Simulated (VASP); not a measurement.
# C (Ccce) in VASP: further runs

C is run at these levels: PBE; tasks: single point, relaxation of cell and atoms.

Everything below comes from runs of VASP 6.6.1. Logs are shortened: lines on timing, memory, paths and dates and some standing lists are left out, and cuts for length are marked.

**1. The cell of the first run**

It takes space group Ccce (No. 68, orthorhombic). The conventional cell has a = 3.767 Å, b = 4.045 Å, c = 5.424 Å, α = 90.00°, β = 90.00°, γ = 90.00°. C (site symmetry 1) has 5 C at 1.41 to 1.98 Å within 2.0 Å.

The cell was generated, and may not be a known phase.

**2. Single point, PBE**

Input file INCAR:

```
SYSTEM = C
ALGO = Normal ; EDIFF = 1E-6
ENCUT = 520 ; GGA = PE
ISIF = 2 ; ISMEAR = 0
LASPH = .True. ; LCHARG = .True.
LELF = .True. ; LREAL = .False.
LVHAR = .True. ; LWAVE = .False.
NBANDS = 26 ; NELM = 60
PREC = Accurate ; SIGMA = 0.1
```

Input file KPOINTS:

```
k-points
0
Gamma
  6 6 4
  0 0 0
```

Input file POSCAR:

```
C
1.0
    1.8834475800     -2.0224296100      0.0000000000
    1.8834475800      2.0224296100      0.0000000000
    0.0000000000      0.0000000000      5.4238543800
C
8
Direct
    0.2597439900      0.1315439900      0.6212369900
    0.3684560100      0.2402560100      0.1212369900
    0.7402560100      0.8684560100      0.6212369900
    0.7597439900      0.6315439900      0.8787630100
    0.6315439900      0.7597439900      0.1212369900
    0.2402560100      0.3684560100      0.8787630100
    0.8684560100      0.7402560100      0.3787630100
    0.1315439900      0.2597439900      0.3787630100
```

Potentials or basis: VASP PAW PBE potentials, release 64 (C).

Run with:

```
$ cat potpaw_PBE.64/C/POTCAR > POTCAR
$ mpirun -np 1 vasp_std > vasp.out
```

OUTCAR:

```text
SYSTEM = C
   EDIFF = 1E-6
   ENCUT = 520
   GGA = PE
   ISIF = 2
   ISMEAR = 0
   LASPH = .True.
   LREAL = .False.
   NELM = 60
   PREC = Accurate

 ion  position               nearest neighbor table
   1  0.260  0.132  0.621-   8 1.41   6 1.55   3 1.56   3 1.56   7 1.98
   2  0.368  0.240  0.121-   6 1.41   8 1.55   5 1.56   5 1.56   4 1.98
   3  0.740  0.868  0.621-   7 1.41   4 1.55   1 1.56   1 1.56   8 1.98
   4  0.760  0.632  0.879-   5 1.41   3 1.55   6 1.56   6 1.56   2 1.98
   5  0.632  0.760  0.121-   4 1.41   7 1.55   2 1.56   2 1.56   6 1.98
   6  0.240  0.368  0.879-   2 1.41   1 1.55   4 1.56   4 1.56   5 1.98
   7  0.868  0.740  0.379-   3 1.41   5 1.55   8 1.56   8 1.56   1 1.98
   8  0.132  0.260  0.379-   1 1.41   2 1.55   7 1.56   7 1.56   3 1.98

  LATTYP: Found a base centered orthorhombic cell.
 ALAT       =     3.7668951600
 B/A-ratio  =     1.0737912918
 C/A-ratio  =     1.4398739943

  Lattice vectors:

 A1 = (   1.8834475800,  -2.0224296100,   0.0000000000)
 A2 = (   1.8834475800,   2.0224296100,   0.0000000000)
 A3 = (   0.0000000000,   0.0000000000,   5.4238543800)

Analysis of symmetry for initial positions (statically):
=====================================================================
 Subroutine PRICEL returns:
 Original cell was already a primitive cell.

 Routine SETGRP: Setting up the symmetry group for a
 base centered orthorhombic supercell.

 Subroutine GETGRP returns: Found  8 space group operations
 (whereof  4 operations were pure point group operations)
 out of a pool of  8 trial point group operations.

The static configuration has the point symmetry D_2 .
 The point group associated with its full space group is D_2h.

Analysis of symmetry for dynamics (positions and initial velocities):
=====================================================================
 Subroutine PRICEL returns:
 Original cell was already a primitive cell.

 Routine SETGRP: Setting up the symmetry group for a
 base centered orthorhombic supercell.

 Subroutine GETGRP returns: Found  8 space group operations
 (whereof  4 operations were pure point group operations)
 out of a pool of  8 trial point group operations.

The dynamic configuration has the point symmetry D_2 .
 The point group associated with its full space group is D_2h.

 Subroutine INISYM returns: Found  8 space group operations
 (whereof  4 operations are pure point group operations),
 and found     1 'primitive' translations

----------------------------------------------------------------------------------------

                                     Primitive cell

  volume of cell :      41.3204

  direct lattice vectors                    reciprocal lattice vectors
     1.883447580 -2.022429610  0.000000000     0.265470622 -0.247227393  0.000000000
     1.883447580  2.022429610  0.000000000     0.265470622  0.247227393  0.000000000
     0.000000000  0.000000000  5.423854380     0.000000000  0.000000000  0.184370732

  length of vectors
     2.763620146  2.763620146  5.423854380     0.362761678  0.362761678  0.184370732

  position of ions in fractional coordinates (direct lattice)
     0.259743990  0.131543990  0.621236990
     0.368456010  0.240256010  0.121236990
     0.740256010  0.868456010  0.621236990
     0.759743990  0.631543990  0.878763010
     0.631543990  0.759743990  0.121236990
     0.240256010  0.368456010  0.878763010
     0.868456010  0.740256010  0.378763010
     0.131543990  0.259743990  0.378763010

  ion indices of the primitive-cell ions
   primitive index   ion index
                 1           1
                 2           2
                 3           3
                 4           4
                 5           5
                 6           6
                 7           7
                 8           8

----------------------------------------------------------------------------------------

 KPOINTS: k-points

Automatic generation of k-mesh.
 Grid dimensions read from file:
 generate k-points for:    6    6    4

 Generating k-lattice:

  Cartesian coordinates                     Fractional coordinates (reciprocal lattice)
     0.044245104 -0.041204565  0.000000000     0.166666667 -0.000000000  0.000000000
     0.044245104  0.041204565  0.000000000    -0.000000000  0.166666667  0.000000000
     0.000000000  0.000000000  0.046092683     0.000000000  0.000000000  0.250000000

  Length of vectors
     0.060460280  0.060460280  0.046092683

  Shift w.r.t. Gamma in fractional coordinates (k-lattice)
     0.000000000  0.000000000  0.000000000

 Subroutine IBZKPT returns following result:
 ===========================================

 Found     39 irreducible k-points:

 Following reciprocal coordinates:
            Coordinates               Weight
  0.000000  0.000000  0.000000      1.000000
  0.166667  0.000000  0.000000      4.000000
  0.333333  0.000000  0.000000      4.000000
  0.500000 -0.000000  0.000000      2.000000
[... 82 lines left out ...]
      1     -11.9922      2.00000
      2      -9.0017      2.00000
      3      -7.2143      2.00000
      4       0.0710      2.00000
      5       1.7558      2.00000
      6       1.9755      2.00000
[... 18 lines left out ...]
     25      22.6821      0.00000
     26      22.9888      0.00000

 k-point     2 :       0.1667    0.0000    0.0000
  band No.  band energies     occupation
      1     -11.5801      2.00000
      2      -8.6657      2.00000
      3      -6.7888      2.00000
      4      -1.2191      2.00000
      5      -0.1163      2.00000
      6       2.1077      2.00000
[... 18 lines left out ...]
     25      21.4864      0.00000
     26      23.0555      0.00000

 k-point     3 :       0.3333    0.0000    0.0000
  band No.  band energies     occupation
      1     -10.3799      2.00000
      2      -7.9386      2.00000
      3      -5.5325      2.00000
      4      -4.1049      2.00000
      5      -2.0827      2.00000
      6      -0.7197      2.00000
[... 18 lines left out ...]
     25      23.0441      0.00000
     26      23.3073      0.00000

 k-point     4 :       0.5000   -0.0000    0.0000
  band No.  band energies     occupation
      1      -8.6388      2.00000
      2      -8.6388      2.00000
      3      -4.3543      2.00000
      4      -4.3543      2.00000
      5      -3.3667      2.00000
      6      -3.3667      2.00000
[... 18 lines left out ...]
     25      24.2037      0.00000
     26      24.2041      0.00000

 k-point     5 :       0.1667    0.1667    0.0000
  band No.  band energies     occupation
      1     -11.1083      2.00000
      2      -8.3004      2.00000
      3      -6.2964      2.00000
      4      -1.7026      2.00000
      5      -0.5992      2.00000
      6       0.0816      2.00000
[... 18 lines left out ...]
     25      21.9632      0.00000
     26      23.5093      0.00000

 k-point     6 :       0.3333    0.1667    0.0000
  band No.  band energies     occupation
      1      -9.8595      2.00000
      2      -7.6194      2.00000
      3      -4.9817      2.00000
      4      -3.8405      2.00000
      5      -2.2165      2.00000
      6      -0.7705      2.00000
[... 427 lines left out ...]
 k-point    21 :      -0.3333    0.1667    0.2500
  band No.  band energies     occupation
      1      -9.8818      2.00000
      2      -8.2987      2.00000
      3      -4.6148      2.00000
      4      -3.1062      2.00000
      5      -2.4274      2.00000
      6       0.5085      2.00000
[... 18 lines left out ...]
     25      22.1105      0.00000
     26      23.3366      0.00000

 k-point    22 :      -0.1667    0.1667    0.2500
  band No.  band energies     occupation
      1     -11.0010      2.00000
      2      -9.2538      2.00000
      3      -5.1905      2.00000
      4      -1.2802      2.00000
      5      -0.7220      2.00000
      6       0.3564      2.00000
[... 18 lines left out ...]
     25      21.6488      0.00000
     26      23.6642      0.00000

 k-point    23 :       0.3333    0.3333    0.2500
  band No.  band energies     occupation
      1      -8.4048      2.00000
      2      -7.2774      2.00000
      3      -4.1440      2.00000
      4      -3.2332      2.00000
      5      -2.0504      2.00000
      6      -1.7687      2.00000
[... 18 lines left out ...]
     25      23.5793      0.00000
     26      23.8848      0.00000

 k-point    24 :       0.5000    0.3333    0.2500
  band No.  band energies     occupation
      1      -7.4434      2.00000
      2      -6.9792      2.00000
      3      -4.1990      2.00000
      4      -3.5698      2.00000
      5      -1.6925      2.00000
      6      -1.4940      2.00000
[... 18 lines left out ...]
     25      23.7327      0.00000
     26      24.5201      0.00000

 [... further k-points ...]
[... 5 lines left out ...]
  --------------------------------------------------------------------------------------
  -------------------------------------------------------------------------------------
  Total       26.4945720      9.2608855     23.3386637      0.0000000      0.0000000      0.0000000
  in kB     1027.3123806    359.0857156    904.9437790      0.0000000      0.0000000      0.0000000
  external PRESSURE =     763.7806250 kB  Pullay stress =       0.0000000 kB

 VOLUME and BASIS-vectors are now :
 -----------------------------------------------------------------------------
  energy-cutoff  :      520.00
  volume of cell :       41.32
      direct lattice vectors                 reciprocal lattice vectors
     1.883447580 -2.022429610  0.000000000     0.265470622 -0.247227393  0.000000000
     1.883447580  2.022429610  0.000000000     0.265470622  0.247227393  0.000000000
     0.000000000  0.000000000  5.423854380     0.000000000  0.000000000  0.184370732

 POSITION                                       TOTAL-FORCE (eV/Angst)
 -----------------------------------------------------------------------------------
      0.73697     -0.25928      3.36950         0.609025     -1.861124      4.445765
      1.14648     -0.25928      0.65757        -0.609025     -1.861124      4.445765
      3.02992      0.25928      3.36950        -0.609025      1.861124      4.445765
      2.62042     -0.25928      4.76628         0.609025     -1.861124     -4.445765
      2.62042      0.25928      0.65757         0.609025      1.861124      4.445765
      1.14648      0.25928      4.76628        -0.609025      1.861124     -4.445765
      3.02992     -0.25928      2.05436        -0.609025     -1.861124     -4.445765
      0.73697      0.25928      2.05436         0.609025      1.861124     -4.445765
 -----------------------------------------------------------------------------------
    total drift:                                0.000000      0.000000     -0.000000

  FREE ENERGIE OF THE ION-ELECTRON SYSTEM (eV)
  ---------------------------------------------------
  free  energy   TOTEN  =       -59.8915530220 eV

  energy  without entropy=      -59.8863289907  energy(sigma->0) =      -59.88894101
```

Wall time 24 s (1 thread of Intel Xeon Platinum 8488C (Sapphire Rapids), shared host); peak memory 0.16 GiB.

What came out:

```
Free energy            : -59.8916 eV
Pressure               : 76.4 GPa
Largest force          : 4.858 eV/Å
Band gap on the k mesh : zero (bands 16 and 17 overlap by 0.74 eV)
```

Forces in eV/Å, atoms in the order of the input:
```
C    0.609 -1.861  4.446
C   -0.609 -1.861  4.446
C   -0.609  1.861  4.446
C    0.609 -1.861 -4.446
C    0.609  1.861  4.446
C   -0.609  1.861 -4.446
C   -0.609 -1.861 -4.446
C    0.609  1.861 -4.446
```

Stress tensor (GPa, compression positive):
```
102.73   0.00   0.00
  0.00  35.91   0.00
  0.00   0.00  90.49
```

Caveat: the k points lie up to 0.38 Å⁻¹ apart, too coarse for converged energies and pressures of a metal; forces of over 1 eV/Å act on the atoms, so gaps and moduli don't describe the material at rest.

**3. Relaxation of cell and atoms, PBE**

Input file INCAR:

```
SYSTEM = C
PREC = Accurate
ENCUT = 600
EDIFF = 1E-7
ISMEAR = 0
SIGMA = 0.1
LREAL = .False.
LASPH = .True.
NELM = 100
ALGO = Normal
ISIF = 3
LWAVE = .False.
LCHARG = .False.
GGA = PE
IBRION = 2
NSW = 90
EDIFFG = -0.04
```

Input file KPOINTS:

```
regular mesh
0
Gamma
  6 6 4
  0 0 0
```

POSCAR is that of step 2.

Potentials or basis: VASP PAW PBE potentials, release 64 (C).

Run with:

```
$ cat potpaw_PBE.64/C/POTCAR > POTCAR
$ mpirun -np 1 vasp_std > vasp.out
```

It took 7.7 min on 1 thread of Intel Xeon Platinum 8488C (Sapphire Rapids), shared host; peak memory 0.18 GiB.

The run converged. Its results:

| Quantity | Value |
| --- | --- |
| Free energy | -72.4443 eV |
| Relaxed volume | 7.55 Å³/atom |
| Relaxed cell | a = 3.578 Å, b = 3.578 Å, c = 4.932 Å, α = 90.00°, β = 90.00°, γ = 73.05° |
| Space group after relaxing (to 0.1 Å) | Fmmm (No. 69) |
| Energy gained by relaxing | 1566.7 meV/atom |
| Ionic steps | 32 |
| Pressure after relaxing | 0.1 GPa |
| Largest force after relaxing | 0.038 eV/Å |
| Band gap on the k mesh | zero (bands 16 and 17 overlap by 0.83 eV) |

Forces on the atoms (eV/Å):
```
C    0.016  0.034 -0.009
C   -0.016  0.034 -0.009
C   -0.016 -0.034 -0.009
C    0.016  0.034  0.009
C    0.016 -0.034 -0.009
C   -0.016 -0.034  0.009
C   -0.016  0.034  0.009
C    0.016 -0.034  0.009
```

Step by step:
| step | energy change (eV) | largest force (eV/Å) | pressure (GPa) | volume (Å³) |
| --- | --- | --- | --- | --- |
| 1 | 0.0000 | 4.8593 | 75.67 | 41.32 |
| 2 | 0.7240 | 2.1087 | -3.64 | 57.55 |
| 3 | -0.3059 | 2.8805 | -5.16 | 53.95 |
| 4 | -1.4694 | 2.7454 | -2.02 | 50.48 |
| 5 | -2.3311 | 1.1424 | 17.72 | 45.76 |
| 6 | -2.9882 | 1.0141 | -15.54 | 50.95 |
| 7 | -3.0116 | 0.6910 | -11.05 | 50.01 |
| 8 | -3.8098 | 1.7392 | 2.47 | 49.48 |
| 9 | -3.8566 | 4.4117 | 81.73 | 46.41 |
| 10 | -4.8448 | 4.0509 | 23.18 | 48.65 |
| 11 | -5.1447 | 4.4550 | 48.30 | 47.65 |
| 12 | -5.1991 | 4.4299 | 43.28 | 47.84 |
| 13 | -5.2785 | 4.4441 | 44.91 | 47.88 |
| 14 | -5.4481 | 4.5232 | 50.39 | 47.99 |
| 15 | -5.3986 | 4.3565 | 62.52 | 48.13 |
| 16 | -5.5028 | 4.4163 | 55.99 | 48.07 |
| 17 | -5.7236 | 4.3694 | 54.32 | 48.34 |
| 18 | -6.3604 | 4.2179 | 49.52 | 49.13 |
| 19 | -7.5242 | 4.1413 | 41.11 | 50.73 |
| 20 | -9.3487 | 3.9822 | 25.37 | 54.03 |
| 21 | -10.7159 | 4.3564 | -2.29 | 60.95 |
| 22 | -11.9279 | 1.6713 | -8.19 | 62.56 |
| 23 | -12.1864 | 0.4986 | -11.40 | 63.72 |
| 24 | -12.4088 | 0.1422 | -6.83 | 62.80 |
| 25 | -12.4784 | 0.4660 | -1.99 | 61.98 |
| 26 | -12.5021 | 0.1077 | -1.59 | 61.69 |
| 27 | -12.5068 | 0.3279 | -1.28 | 61.49 |
| 28 | -12.5215 | 0.1740 | -1.23 | 61.18 |
| 29 | -12.5286 | 0.0647 | -1.14 | 60.77 |
| 30 | -12.5328 | 0.0447 | -0.29 | 60.51 |
| 31 | -12.5331 | 0.0719 | -0.03 | 60.44 |
| 32 | -12.5333 | 0.0383 | 0.08 | 60.40 |

Final structure:
```xyz
8
Lattice="2.8756 -2.1297 0.0000 2.8756 2.1297 0.0000 0.0000 0.0000 4.9315" Properties=species:S:1:pos:R:3 pbc="T T T"
C     1.4370   -0.3547    3.0823
C     1.4385   -0.3547    0.6165
C     4.3141    0.3547    3.0823
C     4.3126   -0.3547    4.3150
C     4.3126    0.3547    0.6165
C     1.4385    0.3547    4.3150
C     4.3141   -0.3547    1.8492
C     1.4370    0.3547    1.8492
```

Levels at points of the mesh, in eV from the Fermi level:
```
           k point  band 12  band 13  band 14  band 15  band 16  band 17  band 18  band 19  band 20  band 21
(0.00, 0.00, 0.00)    -3.75    -3.00    -2.92    -1.12    -1.11     0.47     1.62     1.62     6.16     6.83
(0.50, 0.00, 0.00)    -5.82    -5.03    -5.03    -2.26    -2.26     1.75     1.75     7.21     7.21     7.43
(0.50, 0.50, 0.00)    -4.06    -4.06    -3.07    -2.94    -0.48     3.22     4.47     4.48     7.94     8.21
(0.00, 0.00, 0.50)    -5.04    -4.08    -4.08    -2.39    -2.39     0.67     0.67     7.38     7.38     7.49
(0.50, 0.00, 0.50)    -6.61    -4.59    -4.59    -4.59    -4.59     5.32     5.32     5.32     5.32     9.40
(0.50, 0.50, 0.50)    -6.34    -5.17    -5.17     0.81     0.81     1.02     1.02     9.12     9.12     9.34
```

Caveat: the k points lie up to 0.32 Å⁻¹ apart in the final cell, too coarse for converged energies and pressures of a metal; the volume moved by over 15 % at a fixed basis, so the end points are rough.

**4. Single point, PBE, collinear spin**

Input file INCAR:

```
SYSTEM = C
PREC = Accurate
ENCUT = 520
EDIFF = 1E-6
ISMEAR = 0
SIGMA = 0.1
LREAL = .FALSE.
LASPH = .TRUE.
NELM = 150
ALGO = Normal
ISIF = 2
LWAVE = .FALSE.
LCHARG = .FALSE.
ISPIN = 2
MAGMOM = 1 1 1 1 1 1 1 1
LORBIT = 11
GGA = PE
NBANDS = 30
```

Input file KPOINTS:

```
Automatic mesh
0
G
  6 6 4
  0 0 0
```

POSCAR is that of step 3.

Run with:

```
$ cat potpaw_PBE.64/C/POTCAR > POTCAR
$ mpirun -np 1 vasp_std > vasp.out
```

Run time: 52 s. Hardware: 1 thread of Intel Xeon Platinum 8488C (Sapphire Rapids), shared host; peak memory 0.2 GiB.

Results (log left out):

```yaml
Free_energy: -59.8916 eV
Pressure: 76.4 GPa
Largest_force: 4.858 eV/Å
Band_gap_on_the_k_mesh: zero (filled and empty bands overlap)
Net_moment: 0.00 μB per cell
Valence_electrons_inside_the_program's_atomic_spheres: C 2.64
```

Forces on the atoms (eV/Å):
```
C    0.609 -1.861  4.446
C   -0.609 -1.861  4.446
C   -0.609  1.861  4.446
C    0.609 -1.861 -4.446
C    0.609  1.861  4.446
C   -0.609  1.861 -4.446
C   -0.609 -1.861 -4.446
C    0.609  1.861 -4.446
```

Stress tensor (GPa, compression positive):
```
102.73   0.00   0.00
  0.00  35.91   0.00
  0.00   0.00  90.49
```

Levels at points of the mesh, in eV from the Fermi level:
Spin up:
| k point | band 14 | band 15 | band 16 | band 17 | band 18 | band 19 |
| --- | --- | --- | --- | --- | --- | --- |
| (0.00, 0.00, 0.00) | -3.61 | -1.28 | -0.24 | -0.18 | 0.10 | 1.74 |
| (0.50, 0.00, 0.00) | -4.15 | -2.15 | -2.15 | 0.80 | 0.80 | 4.45 |
| (0.50, 0.50, 0.00) | -6.23 | -2.26 | -1.02 | 2.75 | 4.21 | 5.82 |
| (0.00, 0.00, 0.50) | -4.24 | -0.87 | -0.87 | -0.72 | -0.72 | 4.55 |
| (0.50, 0.00, 0.50) | -3.94 | -1.06 | -1.06 | 1.16 | 1.16 | 4.13 |
| (0.50, 0.50, 0.50) | -6.21 | -5.12 | -5.12 | 6.60 | 6.60 | 7.45 |
Spin down:
```csv
k point,band 13,band 14,band 15,band 16,band 17,band 18,band 19,band 20
"(0.00, 0.00, 0.00)",-5.55,-3.61,-1.28,-0.24,-0.18,0.10,1.74,3.08
"(0.50, 0.00, 0.00)",-4.15,-4.15,-2.15,-2.15,0.80,0.80,4.45,4.45
"(0.50, 0.50, 0.00)",-6.77,-6.23,-2.26,-1.02,2.75,4.21,5.82,6.67
"(0.00, 0.00, 0.50)",-4.23,-4.23,-0.87,-0.87,-0.72,-0.72,4.55,4.55
"(0.50, 0.00, 0.50)",-3.94,-3.94,-1.06,-1.06,1.16,1.16,4.13,4.13
"(0.50, 0.50, 0.50)",-6.21,-6.21,-5.12,-5.12,6.60,6.60,7.45,7.45
```

Caveat: the k points lie up to 0.38 Å⁻¹ apart, too coarse for converged energies and pressures of a metal; forces of over 1 eV/Å act on the atoms, so gaps and moduli don't describe the material at rest.

**5. The runs side by side**

```tsv
task	spin	cell	cutoff (eV)	gap on the mesh (eV)	pressure (GPa)	largest force (eV/Å)
single point	off	as given	520	none	76.4	4.86
relaxation of cell and atoms	off	relaxed	600	none	0.1	0.04
single point	collinear	as given	520	none	76.4	4.86
```

Alike in all rows: level PBE; potentials or basis VASP PAW PBE potentials, release 64 (C); k mesh 6 × 6 × 4; smearing gaussian 0.1 eV.

Caveats: all runs use coarse meshes; forces of over 1 eV/Å act on the atoms, so gaps and moduli don't describe the material at rest (at least some runs); the volume moved by over 15 % at a fixed basis, so the end points are rough (at least some runs).

Absolute energies hang on the potentials; compare differences alone.
